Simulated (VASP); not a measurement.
# Tb (P6_3/mmc) in VASP: single point with PBE

Aim: the single point of Tb with PBE.

Everything below comes from runs of VASP 6.6.1. Logs are shortened: lines on timing, memory, paths and dates and some standing lists are left out, and cuts for length are marked.

## 1. The cell of the first run

The structure is hexagonal, space group P6_3/mmc (No. 194). Conventional cell: a = 3.590 Å, b = 3.590 Å, c = 5.756 Å, α = 90.00°, β = 90.00°, γ = 120.00°. Tb (site symmetry -6m2) has 12 Tb at 3.55 to 3.59 Å within 4.7 Å.

## 2. Single point, PBE, collinear spin, ferromagnetic start

File INCAR:

```
PREC = Accurate
ENCUT = 520
EDIFF = 1E-6
ISMEAR = 0
SIGMA = 0.05
LREAL = F
LASPH = T
NELM = 150
ALGO = Normal
ISIF = 2
LWAVE = F
LCHARG = F
ISPIN = 2
MAGMOM = 6 6
LORBIT = 11
LMAXMIX = 6
GGA = PE
NBANDS = 30
```

File KPOINTS:

```
regular mesh
0
Gamma
  14 14 8
```

File POSCAR:

```
Tb
1.0
    3.5900027656      0.0000000000      0.0000000000
   -1.7950013828      3.1090335947      0.0000000000
    0.0000000000      0.0000000000      5.7563848267
Tb
2
Direct
    0.3333333333      0.6666666667      0.7500000000
    0.6666666667      0.3333333333      0.2500000000
```

Potentials or basis: VASP PAW PBE potentials, release 64 (Tb).

Run with:

```bash
> cat potpaw_PBE.64/Tb/POTCAR > POTCAR
> mpirun -np 1 vasp_std > vasp.out
```

OUTCAR:

```text
PREC = Accurate
   ENCUT = 520
   EDIFF = 1E-6
   ISMEAR = 0
   LREAL = F
   LASPH = T
   NELM = 150
   ISIF = 2
   ISPIN = 2
   LORBIT = 11
   GGA = PE

 ion  position               nearest neighbor table
   1  0.333  0.667  0.750-   2 3.55   2 3.55   2 3.55   2 3.55   2 3.55   2 3.55
   2  0.667  0.333  0.250-   1 3.55   1 3.55   1 3.55   1 3.55   1 3.55   1 3.55

  LATTYP: Found a hexagonal cell.
 ALAT       =     3.5900027656
 C/A-ratio  =     1.6034485772

  Lattice vectors:

 A1 = (   3.5900027656,   0.0000000000,   0.0000000000)
 A2 = (  -1.7950013828,   3.1090335947,   0.0000000000)
 A3 = (   0.0000000000,   0.0000000000,   5.7563848267)

Analysis of symmetry for initial positions (statically):
=====================================================================
 Subroutine PRICEL returns:
 Original cell was already a primitive cell.

 Routine SETGRP: Setting up the symmetry group for a
 hexagonal supercell.

 Subroutine GETGRP returns: Found 24 space group operations
 (whereof 12 operations were pure point group operations)
 out of a pool of 24 trial point group operations.

The static configuration has the point symmetry D_3d.
 The point group associated with its full space group is D_6h.

Analysis of symmetry for dynamics (positions and initial velocities):
=====================================================================
 Subroutine PRICEL returns:
 Original cell was already a primitive cell.

 Routine SETGRP: Setting up the symmetry group for a
 hexagonal supercell.

 Subroutine GETGRP returns: Found 24 space group operations
 (whereof 12 operations were pure point group operations)
 out of a pool of 24 trial point group operations.

The dynamic configuration has the point symmetry D_3d.
 The point group associated with its full space group is D_6h.

Analysis of structural, dynamic, and magnetic symmetry:
=====================================================================
 Subroutine PRICEL returns:
 Original cell was already a primitive cell.

 Routine SETGRP: Setting up the symmetry group for a
 hexagonal supercell.

 Subroutine GETGRP returns: Found 24 space group operations
 (whereof 12 operations were pure point group operations)
 out of a pool of 24 trial point group operations.

The overall configuration has the point symmetry D_3d.
 The point group associated with its full space group is D_6h.

 Subroutine INISYM returns: Found 24 space group operations
 (whereof 12 operations are pure point group operations),
 and found     1 'primitive' translations

----------------------------------------------------------------------------------------

                                     Primitive cell

  volume of cell :      64.2495

  direct lattice vectors                    reciprocal lattice vectors
     3.590002766  0.000000000  0.000000000     0.278551317  0.160821678  0.000000000
    -1.795001383  3.109033595  0.000000000     0.000000000  0.321643356  0.000000000
     0.000000000  0.000000000  5.756384827     0.000000000  0.000000000  0.173720144

  length of vectors
     3.590002766  3.590002766  5.756384827     0.321643356  0.321643356  0.173720144

  position of ions in fractional coordinates (direct lattice)
     0.333333333  0.666666667  0.750000000
     0.666666667  0.333333333  0.250000000

  ion indices of the primitive-cell ions
   primitive index   ion index
                 1           1
                 2           2

----------------------------------------------------------------------------------------

 KPOINTS: regular mesh

Automatic generation of k-mesh.
 Grid dimensions read from file:
 generate k-points for:   14   14    8

 Generating k-lattice:

  Cartesian coordinates                     Fractional coordinates (reciprocal lattice)
     0.019896523  0.011487263  0.000000000     0.071428571 -0.000000000  0.000000000
     0.000000000  0.022974525  0.000000000     0.000000000  0.071428571  0.000000000
     0.000000000  0.000000000  0.021715018     0.000000000  0.000000000  0.125000000

  Length of vectors
     0.022974525  0.022974525  0.021715018

  Shift w.r.t. Gamma in fractional coordinates (k-lattice)
     0.000000000  0.000000000  0.000000000

 Subroutine IBZKPT returns following result:
 ===========================================

 Found    120 irreducible k-points:

 Following reciprocal coordinates:
            Coordinates               Weight
  0.000000  0.000000  0.000000      1.000000
  0.071429  0.000000  0.000000      6.000000
  0.142857 -0.000000  0.000000      6.000000
  0.214286  0.000000  0.000000      6.000000
  0.285714 -0.000000  0.000000      6.000000
  0.357143  0.000000  0.000000      6.000000
[... 16 lines left out ...]
  0.285714  0.285714  0.000000      6.000000
  0.357143  0.285714  0.000000      6.000000
 [... further k-points ...]
   k-points           NKPTS =    120   k-points in BZ     NKDIM =    120   number of bands    NBANDS=     30
   number of dos      NEDOS =    301   number of ions     NIONS =      2
   total plane-waves  NPLWV =  37632
   dimension x,y,z NGX =    28 NGY =   28 NGZ =   48
   dimension x,y,z NGXF=    56 NGYF=   56 NGZF=   96
   ions per type =               2
   NGX,Y,Z   is equivalent  to a cutoff of  12.97, 12.97, 13.86 a.u.
   NGXF,Y,Z  is equivalent  to a cutoff of  25.93, 25.93, 27.73 a.u.
 SYSTEM =  unknown system
   PREC   = accura    normal or accurate (medium, high low for compatibility)
   ISTART =      0    job   : 0-new  1-cont  2-samecut
   ICHARG =      2    charge: 1-file 2-atom 10-const
   ISPIN  =      2    spin polarized calculation?
   LNONCOLLINEAR =      F non collinear calculations
   LSORBIT =      F    spin-orbit coupling
   LASPH  =      T    aspherical Exc in radial PAW
   ENCUT  =  520.0 eV  38.22 Ry    6.18 a.u.   6.68  6.68 10.70*2*pi/ulx,y,z
   NELM   =    150;   NELMIN=  2; NELMDL= -5     # of ELM steps
   EDIFF  = 0.1E-05   stopping-criterion for ELM
   LREAL  =      F    real-space projection
   EDIFFG = 0.1E-04   stopping-criterion for IOM
   NSW    =      0    number of steps for IOM
   IBRION =     -1    ionic relax: 0-MD 1-quasi-New 2-CG
   NFREE  =      0    steps in history (QN), initial steepest desc. (CG)
   ISIF   =      2    stress and relaxation
   ISYM   =      2    0-nonsym 1-usesym 2-fastsym
   POTIM  = 0.5000    time-step for ionic-motion
   TEBEG  =    0.0;   TEEND  =   0.0 temperature during run
   PSTRESS=    0.0 pullay stress
   NELECT =      38.0000    total number of electrons
   NUPDOWN=      -1.0000    fix difference up-down
   EMIN   =  10.00;   EMAX   =-10.00  energy-range for DOS
   EFERMI =   0.00;   METHOD = LEGACY
   ISMEAR =     0;   SIGMA  =   0.05  broadening in eV -4-tet -1-fermi 0-gaus
   EFERMI_NEDOS =   21; number of points for ismear=-14 and -15
   IALGO  =     38    algorithm
   IMIX   =      4    mixing-type and parameters
     AMIX     =   0.40;   BMIX     =  1.00
     AMIX_MAG =   1.60;   BMIX_MAG =  1.00
  volume/ion in A,a.u.               =      32.12       216.79
  Fermi-wavevector in a.u.,A,eV,Ry     =   1.374188  2.596838 25.693127  1.888392
  Thomas-Fermi vector in A             =   2.499637
   LORBIT       =     11    0 simple, 1 ext, 2 COOP (PROOUT), +10 PAW based schemes
   GGA     = PE    functional components
   LHFCALC =     F    Hartree Fock is set to
   AEXX    =    0.0000 exact exchange contribution
   IVDW    =     0    specifies the selected vdW correction
   LEPSILON=     F    determine dielectric tensor
   LRPA    =     F    only Hartree local field effects (RPA)
 spin polarized calculation
 Gauss-broadening in eV      SIGMA  =   0.05
  energy-cutoff  :      520.00
  volume of cell :       64.25
 maximum number of plane-waves:      1763
 NGX is ok and might be reduce to    28

 number of electron      38.0000003 magnetization      11.8636716

 Free energy of the ion-electron system (eV)
  ---------------------------------------------------
  ext. energy  EPLUGINS =         0.00000000
  ---------------------------------------------------
  free energy    TOTEN  =       -19.06516453 eV

  energy without entropy =      -19.04839535  energy(sigma->0) =      -19.05677994

 E-fermi :   2.8718     XC(G=0): -10.0863

 val. band max:        2.8709778224   @ k =   0.4286   0.0714   0.1250
 cond. band min:       2.8726915874   @ k =   0.2857   0.2143   0.3750
 fundamental gap:      0.0017137650
 Fermi energy:         2.8717885599

 spin component 1

 k-point     1 :       0.0000    0.0000    0.0000
  band No.  band energies     occupation
      1     -43.2186      1.00000
      2     -43.1532      1.00000
      3     -20.1887      1.00000
      4     -19.5978      1.00000
      5     -19.5978      1.00000
      6     -19.4946      1.00000
[... 22 lines left out ...]
     29       5.3265      0.00000
     30       5.3265      0.00000
[... 728 lines left out ...]
  band No.  band energies     occupation
      1     -43.1472      1.00000
      2     -43.1419      1.00000
      3     -20.0195      1.00000
      4     -19.9075      1.00000
      5     -19.9004      1.00000
      6     -19.7746      1.00000
[... 22 lines left out ...]
     29       5.3313      0.00000
     30       7.8082      0.00000

 [... further k-points ...]

 spin component 2

 k-point     1 :       0.0000    0.0000    0.0000
  band No.  band energies     occupation
      1     -40.6410      1.00000
      2     -40.5607      1.00000
      3     -18.4152      1.00000
      4     -17.7121      1.00000
      5     -17.7121      1.00000
      6     -17.5930      1.00000
[... 22 lines left out ...]
     29       6.0672      0.00000
     30       6.0672      0.00000
[... 728 lines left out ...]
  band No.  band energies     occupation
      1     -40.5528      1.00000
      2     -40.5462      1.00000
      3     -18.2234      1.00000
      4     -18.0883      1.00000
      5     -18.0791      1.00000
      6     -17.9204      1.00000
[... 22 lines left out ...]
     29       5.9823      0.00000
     30       8.6616      0.00000

 [... further k-points ...]

------------------------ aborting loop because EDIFF is reached ----------------------------------------

  FORCE on cell =-STRESS in cart. coord.  units (eV):
  Direction    XX          YY          ZZ          XY          YZ          ZX
  --------------------------------------------------------------------------------------
  -------------------------------------------------------------------------------------
  Total        0.0803284      0.0803284      0.1125495      0.0000000      0.0000000      0.0000000
  in kB        2.0031325      2.0031325      2.8066240      0.0000000      0.0000000      0.0000000
  external PRESSURE =       2.2709630 kB  Pullay stress =       0.0000000 kB

 VOLUME and BASIS-vectors are now :
 -----------------------------------------------------------------------------
  energy-cutoff  :      520.00
  volume of cell :       64.25
      direct lattice vectors                 reciprocal lattice vectors
     3.590002766  0.000000000  0.000000000     0.278551317  0.160821678  0.000000000
    -1.795001383  3.109033595  0.000000000     0.000000000  0.321643356  0.000000000
     0.000000000  0.000000000  5.756384827     0.000000000  0.000000000  0.173720144

 POSITION                                       TOTAL-FORCE (eV/Angst)
 -----------------------------------------------------------------------------------
     -0.00000      2.07269      4.31729         0.000000     -0.000000      0.000000
      1.79500      1.03634      1.43910        -0.000000      0.000000      0.000000
 -----------------------------------------------------------------------------------
    total drift:                               -0.000000      0.000000     -0.000000

  FREE ENERGIE OF THE ION-ELECTRON SYSTEM (eV)
  ---------------------------------------------------
  free  energy   TOTEN  =       -19.0651645333 eV

  energy  without entropy=      -19.0483953497  energy(sigma->0) =      -19.05677994

 total charge

# of ion       s       p       d       f       tot
--------------------------------------------------
    1        2.087   5.599   0.505   8.122  16.313
    2        2.087   5.599   0.505   8.122  16.313
--------------------------------------------------
tot          4.174  11.199   1.009  16.245  32.627

 magnetization (x)

# of ion       s       p       d       f       tot
--------------------------------------------------
    1        0.002  -0.046   0.080   5.674   5.710
    2        0.002  -0.046   0.080   5.674   5.710
--------------------------------------------------
tot          0.003  -0.092   0.160  11.349  11.419
```

It took 26 min on 1 thread of Intel Xeon Platinum 8559C (Emerald Rapids), shared host; peak memory 0.48 GiB.

Results:

| Quantity | Value |
| --- | --- |
| Free energy | -19.0652 eV |
| Pressure | 0.2 GPa |
| Net moment | 11.86 μB per cell |
| Site moments | Tb +5.71 μB |
| Valence electrons inside the program's atomic spheres | Tb 16.31 |

Stress tensor (GPa, compression positive):
```
0.20 0.00 0.00
0.00 0.20 0.00
0.00 0.00 0.28
```

Caveat: the magnetic or orbital state may not be the lowest; spin-orbit coupling is left out, which moves the levels of the heavy elements; semilocal functionals describe open f shells poorly, which spoils levels, moments and volumes. The state reached can hang on the start; a lower one may exist.
